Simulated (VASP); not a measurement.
Runs of VASP 6.6.1 on MgSe. The structure is that of space group P6_3mc (No. 186), or close to it. The cells are those of the table. 

| task | cell | cutoff (eV) | gap on the mesh (eV) | pressure (GPa) | largest force (eV/Å) |
| --- | --- | --- | --- | --- | --- |
| electric field gradients | a = 4.264, b = 4.264, c = 6.817 Å, angles 90.0, 90.0, 120.0°, 4 atoms | 520 | 2.56 | 0.1 | 0.07 |
| electric field gradients | a = 4.137, b = 4.137, c = 6.817 Å, angles 90.0, 90.0, 120.0°, 4 atoms | 520 | 2.87 | 3.3 | 0.15 |
| single point | a = 4.137, b = 4.137, c = 6.817 Å, angles 90.0, 90.0, 120.0°, 4 atoms | 600 | 2.87 | 3.3 | 0.15 |
| electric field gradients | a = 4.348, b = 4.348, c = 6.817 Å, angles 90.0, 90.0, 120.0°, 4 atoms | 520 | (a) | -1.5 | 0.17 |
| single point | a = 4.264, b = 4.264, c = 6.817 Å, angles 90.0, 90.0, 120.0°, 4 atoms | 600 | 2.56 | 0.1 | 0.07 |

Alike in all rows: level PBE; potentials or basis VASP PAW PBE potentials, release 64 (Mg, Se); no spin polarisation; k mesh 7 × 7 × 4; smearing fermi-dirac 0.01 eV.

Estimate the missing entries.

(a) 2.36.

Caveats: the cell stands under pressure (at least some runs).

A k mesh can miss the band edges, and the runs leave out spin-orbit coupling on Se.

Time and hardware: 5 timed runs behind this (inputs of 4 atoms) needed 69 to 92 s of wall time each (median 72 s), on one MPI rank of Intel Xeon 8259CL. Launch command: `mpirun -np 1 vasp_std > vasp.out`. The hosts were shared with other jobs.
